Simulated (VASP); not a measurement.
Input of a VASP 6.6.1 run:

Contents of INCAR:

```
SYSTEM = SnO2
PREC     = Accurate       ! precision mode
ENCUT    = 520            ! plane-wave cutoff, eV
EDIFF    = 1E-7           ! SCF threshold, eV
ISMEAR   = -1             ! smearing method
SIGMA    = 0.02           ! smearing width, eV
LREAL    = .FALSE.        ! projectors in reciprocal space
LASPH    = .TRUE.         ! aspherical terms in the spheres
NELM     = 80             ! most SCF steps
ALGO     = Normal         ! electronic algorithm
ISIF     = 2              ! what is computed and relaxed
LWAVE    = .FALSE.        ! write WAVECAR
LCHARG   = .FALSE.        ! write CHGCAR
LDIPOL   = .TRUE.       
IDIPOL   = 3            
DIPOL    = 0.5 0.5 0.315
GGA      = PE             ! functional
NBANDS   = 20             ! bands
```

KPOINTS

```
regular mesh
0
G
  12 12 1
  0 0 0
```

Contents of POSCAR:

```
SnO2
1.0
    3.2271853937      0.0000000000      0.0000000000
   -1.6135926968      2.7948245336      0.0000000000
    0.0000000000      0.0000000000     28.5336526072
Sn O
1 2
Direct
    0.0000000000      0.0000000000      0.3154170314
    0.3333333333      0.6666666667      0.3508875751
    0.6666666667      0.3333333333      0.2799464876
```

Potentials or basis: VASP PAW PBE potentials, release 64 (Sn_d, O).

Command:

```console
$ cat potpaw_PBE.64/Sn_d/POTCAR potpaw_PBE.64/O/POTCAR > POTCAR
$ mpirun -np 1 vasp_std > vasp.out
```

(1) What does it give for the band gap on the k mesh?

(2) Estimate the largest force.

## Answers

(1) 2.59 eV, indirect (least direct gap 3.16 eV).

(2) 0.047 eV/Å.

Caveat: spin-orbit coupling is left out, which moves the levels of the heavy elements.

Time and hardware: the PBE single point behind this (3 atoms in its input) took 78 s on one MPI rank of Intel Xeon 6975P-C (Granite Rapids). The host was shared, so the time is rough.
